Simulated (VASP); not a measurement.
Input of a VASP 6.6.1 run:

INCAR

```
SYSTEM = CsN
ALGO = Normal
EDIFF = 1E-7
EDIFFG = -0.03
ENCUT = 600
GGA = PS
GGA_COMPAT = .FALSE.
IBRION = 2
ISIF = 3
ISMEAR = -1
LASPH = .TRUE.
LCHARG = .FALSE.
LREAL = .FALSE.
LWAVE = .FALSE.
NELM = 120
NELMIN = 4
NSW = 80
PREC = Accurate
SIGMA = 0.02
```

KPOINTS

```
k-points
0
G
  6 6 6
  0 0 0
```

File POSCAR:

```
CsN
1.0
    0.0000000000      3.1562724930      3.1562724930
    3.1562724930      0.0000000000      3.1562724930
    3.1562724930      3.1562724930      0.0000000000
Cs N
1 1
Direct
    0.0000000000      0.0000000000      0.0000000000
    0.2500000000      0.2500000000      0.2500000000
```

Potentials or basis: VASP PAW PBE potentials, release 64 (Cs_sv, N).

The run is started by

```bash
$ cat potpaw_PBE.64/Cs_sv/POTCAR potpaw_PBE.64/N/POTCAR > POTCAR
$ mpirun -np 1 vasp_std > vasp.out
```

(1) Predict the relaxed volume.

(2) What does it give for the space group after relaxing (to 0.1 Å)?

(3) Predict the band gap on the k mesh.

(4) Estimate the relaxed cell.

Results:

(1) 31.63 Å³/atom.

(2) F-43m (No. 216).

(3) zero (bands 7 and 8 overlap by 1.11 eV).

(4) a = 4.472 Å, b = 4.472 Å, c = 4.472 Å, α = 60.00°, β = 60.00°, γ = 60.00°.

Caveat: the PAW data sets were made with another functional, which shifts forces and pressure a little; spin-orbit coupling is left out, which moves the levels of the heavy elements.

The PBEsol cell relaxation behind this (2 atoms in its input) took 21 s of wall time on one MPI rank of Intel Xeon 8481C. The host was shared with other jobs, which can slow a run.
